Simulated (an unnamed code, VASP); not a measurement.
Ag: VASP beside the unnamed code

The input INCAR:

```
SYSTEM = Ag
ALGO = Fast ; EDIFF = 1E-6
ENCUT = 520 ; GGA = PE
ISIF = 2 ; ISMEAR = -1
LASPH = .True. ; LCHARG = .True.
LELF = .True. ; LREAL = .False.
LVHAR = .True. ; LWAVE = .False.
NBANDS = 24 ; NELM = 100
PREC = Accurate ; SIGMA = 0.05
```

Contents of KPOINTS:

```
k-points
0
Gamma
  10 10 10
  0 0 0
```

POSCAR

```
Ag
1.0
    1.4828027268      0.8560965535      7.2523643044
   -1.4828027268      0.8560965535      7.2523643044
    0.0000000000     -1.7121931070      7.2523643044
Ag
3
Direct
    0.2222810000      0.2222810000      0.2222810000
    0.7777190000      0.7777190000      0.7777190000
    0.0000000000      0.0000000000      0.0000000000
```

input.yaml

```yaml
crystal:
  lattice:
    - [1.4828027268, 0.8560965535, 7.2523643044]
    - [-1.4828027268, 0.8560965535, 7.2523643044]
    - [0.0, -1.712193107, 7.2523643044]
  atoms:
    - { symbol: Ag, position: [0.222281, 0.222281, 0.222281] }
    - { symbol: Ag, position: [0.777719, 0.777719, 0.777719] }
    - { symbol: Ag, position: [0.0, 0.0, 0.0] }
hamiltonian:
  xc: pbe
  pseudopotentials: { kind: paw }
kpoints:
  mp_grid: { grid: [10, 10, 10] }
scf:
  occupations: { method: fermi_dirac, width: 0.05 }
output:
  forces: true
  stress: true
  eigenvalues: true
  write_density: true
  write_potential: true
  elf: true
  volumetric_format: npy
```

Alike in both runs: task single point; functional PBE; k mesh 10 × 10 × 10; occupations fermi-dirac, width 0.05 eV; no spin polarisation.

|  | VASP | unnamed code |
| --- | --- | --- |
| version | VASP 6.6.1 | unnamed code |
| potentials or method | VASP PAW PBE potentials, release 64 (Ag) | unnamed-code PAW |
| plane-wave cutoff (eV) | 520 | 420 |
| valence electrons in the cell | 33 | 57 |

```tsv
	VASP	unnamed code	unnamed code less VASP
gap on the k mesh at the Fermi level (eV)	none	none	-
pressure (GPa)	-2.3	-2.3	+0.03
traceless stress, the component that is largest in VASP (GPa)	-0.35	-0.35	+0.002
```

A gap of «none» marks a metal or a gap that the smearing closes. VASP's potentials hold 33 valence electrons a cell and the unnamed code's 57, so a difference there can come from the potentials and not from the codes.

How long it took:

|  | VASP | unnamed code |
| --- | --- | --- |
| wall time | not given | 6.4 s |
| run on | 1 core | 2 threads |
| processor | Intel Xeon 6975P-C (Granite Rapids) | Arm Neoverse V1 |
| launch command | `mpirun -np 1 vasp_std > vasp.out` | `dft run input.yaml --threads 2 --pin off --max-ram 5120MiB --backend cpu --events-out ev --progress --plain --runs-dir out` |

Each time is that of a single run on a host shared with other jobs, which can slow it. A run may also have computed things that aren't shown. The unnamed code was a development build.
